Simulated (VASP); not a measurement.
A run of VASP 6.6.1 is set up as follows.

File POSCAR:

```
Co3BI
1.0
    4.0409960000      0.0000000000      0.0000000000
    0.0000000000      4.0409960000      0.0000000000
    0.0000000000      0.0000000000      5.1219440000
Co B I
3 1 1
Direct
    0.5000000000      0.5000000000      0.1201000000
    0.0000000000      0.5000000000      0.5209000000
    0.5000000000      0.0000000000      0.5209000000
    0.5000000000      0.5000000000      0.6800000000
    0.0000000000      0.0000000000      0.0000000000
```

File INCAR.step1:

```
  PREC = Accurate
  ENCUT = 520
  ISMEAR = -1
  SIGMA = 0.0602
  LREAL = F
  LASPH = T
  NELM = 100
  NBANDS = 26
  GGA = PE
  ALGO = Normal
  EDIFF = 1E-4
  LWAVE = T
  LCHARG = F
```

The input INCAR.step2:

```
  PREC = Accurate
  ENCUT = 520
  EDIFF = 1E-6
  ISMEAR = -1
  SIGMA = 0.0602
  LREAL = F
  LASPH = T
  NELM = 100
  ALGO = Normal
  ISIF = 2
  LWAVE = F
  LCHARG = T
  METAGGA = R2SCAN
  LMIXTAU = T
  LELF = T
  LVHAR = T
  NBANDS = 26
  ISTART = 1
```

KPOINTS

```
Automatic mesh
0
Gamma
  8 8 7
```

Potentials or basis: VASP PAW PBE potentials, release 64 (Co, B, I).

Command:

```sh
$ cat potpaw_PBE.64/Co/POTCAR potpaw_PBE.64/B/POTCAR potpaw_PBE.64/I/POTCAR > POTCAR
$ cp INCAR.step1 INCAR
$ mpirun -np 1 vasp_std > vasp.out
$ cp INCAR.step2 INCAR
$ mpirun -np 1 vasp_std > vasp.out
```

Problem. Predict the largest force.

Solution. 1.346 eV/Å.

Problem. What does it give for the band gap on the k mesh?

Solution. Zero (an odd number of electrons rules out a gap without spin polarisation).

Stress tensor (GPa, compression positive):
```
-23.08   0.00   0.00
  0.00 -23.08   0.00
  0.00   0.00 -23.89
```

Caveat: the cell stands under tension; the PAW data sets were made with another functional, which shifts forces and pressure a little; spin-orbit coupling is left out, which moves the levels of the heavy elements; an odd number of electrons without spin polarisation forces a metal; a magnetic or distorted state may lie lower; the run has no spin polarisation. Spin polarisation is off, so any magnetic state and its effect on volume and gap are missing.

Run time: the r2SCAN single point behind this (5 atoms in its input) took 8.7 min (wall time) on one MPI rank of AMD EPYC 7R43 (Zen 3). The host was shared, so the time is rough.
